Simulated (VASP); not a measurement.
B16P16H (a cell with a defect), 33 atoms in the cell. The cell holds a defect, 33 atoms: a = 7.878 Å, b = 7.878 Å, c = 7.878 Å, α = 109.47°, β = 109.47°, γ = 109.47°. 

| Quantity | Value |
| --- | --- |
| Program | VASP 6.6.1 |
| Task | single point |
| Functional | PBE |
| Potentials or basis | VASP PAW PBE potentials, release 64 (B, P, H) |
| Cutoff | 420 eV |
| k mesh | 1 × 1 × 1 |
| Occupations | fermi-dirac, width 0.01 eV |
| Spin | no spin polarisation |
| Dipole correction | no |
| Charge | 1 |
| Further INCAR settings | LREAL = Auto; ALGO = Normal; EDIFF = 1e-06; NBANDS = 86; NELECT = 128.0 |

Potentials or basis: VASP PAW PBE potentials, release 64 (B, P, H).

Run with:

```sh
$ cat potpaw_PBE.64/B/POTCAR potpaw_PBE.64/P/POTCAR potpaw_PBE.64/H/POTCAR > POTCAR
$ mpirun -np 1 vasp_gam > vasp.out
```

Hardware: 1 thread of AMD EPYC 7R13 (shared host).

Question: How long does it take, and how much memory?

Answer: Run time: 85 s on 1 thread of AMD EPYC 7R13, on a shared host, peak memory 0.34 GiB. Counts: scf iterations 15, k points 1.
